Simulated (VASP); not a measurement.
Zn, 1 atom in the cell. The cell holds a slab with vacuum, 1 atom: a = 2.555 Å, b = 2.555 Å, c = 16.000 Å, α = 90.00°, β = 90.00°, γ = 120.00°. 

| Item | Value |
| --- | --- |
| Program | VASP 6.6.1 |
| Task | single point |
| Functional | PBE |
| Potentials or basis | VASP PAW PBE potentials, release 64 (Zn) |
| Cutoff | 400 eV |
| k mesh | 15 × 15 × 1 |
| Occupations | fermi-dirac, width 0.03 eV |
| Spin | no spin polarisation |
| Dipole correction | yes |
| Electric field (eV/Å) | -0.2 eV/Å |
| Further INCAR settings | ALGO = Normal; EDIFF = 1e-06; NBANDS = 12; NELMDL = -8; EFIELD = -0.2 |

Potentials or basis: VASP PAW PBE potentials, release 64 (Zn).

Launch:

```console
$ cat potpaw_PBE.64/Zn/POTCAR > POTCAR
$ mpirun -np 1 vasp_std > vasp.out
```

Hardware: 1 thread of Intel Xeon 8481C, with other jobs on the host.

**Question.** How long does it take, and how much memory?

**Answer.** It took 32 s on 1 thread of Intel Xeon 8481C, on a shared host, peak memory 0.18 GiB. Counts: scf iterations 22, k points 27.
